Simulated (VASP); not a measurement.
Dy3O2:

```xyz
5
Lattice="5.0201 0.0000 0.0000 0.0000 5.0201 0.0000 0.0000 0.0000 3.6808" Properties=species:S:1:pos:R:3 pbc="T T T"
Dy    2.5100    2.5100    1.8404
Dy    0.0000    2.5100    1.8404
Dy    2.5100    0.0000    1.8404
O     0.0000    0.0000    0.0000
O     0.0000    0.0000    1.8404
```

The cell was built from a structure type or drawn by symmetry, and may not be a known phase.

| Property | Result |
| --- | --- |
| Program | VASP 6.6.1 |
| Task | relaxation of cell and atoms |
| Functional | PBE |
| Potentials or basis | VASP PAW PBE potentials, release 64 (Dy_3, O), 4f in core |
| Cutoff | 600 eV |
| k mesh | 4 × 4 × 6 |
| Occupations | gaussian, width 0.1 eV |
| Spin | no spin polarisation |

At the start: pressure 9.3 GPa; volume 18.55 Å³/atom.

Q: How do energy, volume and symmetry change on relaxing?

A: Over 6 steps the energy falls by 125.2 meV/atom and the volume is 22.25 Å³/atom (+19.9 %); space group P4/mmm (No. 123, to 0.1 Å) before and after.

The path:
```
step  energy change (eV)  largest force (eV/Å)  pressure (GPa)  volume (Å³)
   1              0.0000                0.0000            9.34        92.76
   2             -0.5884                0.0000            1.02       107.92
   3             -0.6151                0.0000           -0.19       111.52
   4             -0.6164                0.0000           -0.60       112.67
   5             -0.6164                0.0000           -0.45       112.25
   6             -0.6261                0.0000            0.04       111.25
```

Final structure:
```
Dy O
1.0
     5.49614    0.00000    0.00000
     0.00000    5.49614    0.00000
     0.00000    0.00000    3.68273
Dy O
3 2
Direct
  0.50000 0.50000 0.50000
  0.00000 0.50000 0.50000
  0.50000 0.00000 0.50000
  0.00000 0.00000 0.00000
  0.00000 0.00000 0.50000
```

Caveat: the volume moved by over 15 % at a fixed basis, so the end points are rough; an odd number of electrons without spin polarisation forces a metal; a magnetic or distorted state may lie lower; the run has no spin polarisation.

The PBE cell relaxation behind this (5 atoms in its input) needed 4.7 min on one MPI rank of Intel Xeon Platinum 8124M (Skylake/Cascade Lake). The command was `mpirun -np 1 vasp_std > vasp.out`. The host was shared with other jobs, which can slow a run.
